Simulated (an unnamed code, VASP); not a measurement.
## BAs in VASP and in the unnamed code

```
B As
1.0
    -0.01908    2.39670    2.39670
     2.39670   -0.01908    2.39670
     2.39670    2.39670   -0.01908
B As
1 1
Cartesian
  -0.0015 -0.0015 -0.0015
  1.1950 1.1950 1.1950
```

Change from the starting cell: epitaxial_111 strain +1.0%.

Alike in both runs: task single point; functional PBE; k mesh 10 × 10 × 10; occupations fermi-dirac, width 0.02 eV; no spin polarisation.

```csv
,VASP,unnamed code
version,VASP 6.6.1,unnamed code
potentials or method,"VASP PAW PBE potentials, release 64 (B, As)","plane waves, PAW"
plane-wave cutoff (eV),520,420
valence electrons in the cell,8,18
```

```tsv
	VASP	unnamed code	unnamed code less VASP
gap on the k mesh at the Fermi level (eV)	1.14	1.15	+0.008
pressure (GPa)	0.3	-0.2	-0.59
traceless stress, the component that is largest in VASP (GPa)	1.17	1.16	-0.009
rms of the force components (eV/Å)	0.008	0.006	-0.0019
```

Atom by atom the forces differ by 0.002 eV/Å (rms over components). With one functional, cell and mesh, what is left measures potentials, basis and numerics. VASP's potentials hold 8 valence electrons a cell and the unnamed code's 18, so a difference there can come from the potentials and not from the codes.

Time and hardware:

- unnamed code: 1.7 s of wall time on 2 threads of an AMD EPYC 7R13 (Zen 3), started by `dft run input.yaml --threads 2 --pin off --max-ram 29491MiB --backend cpu --events-out ev --progress --plain --runs-dir out`.

Each run was timed once on a host shared with other jobs, which can slow it. A time includes anything else that the run computed. The unnamed code was a development build.
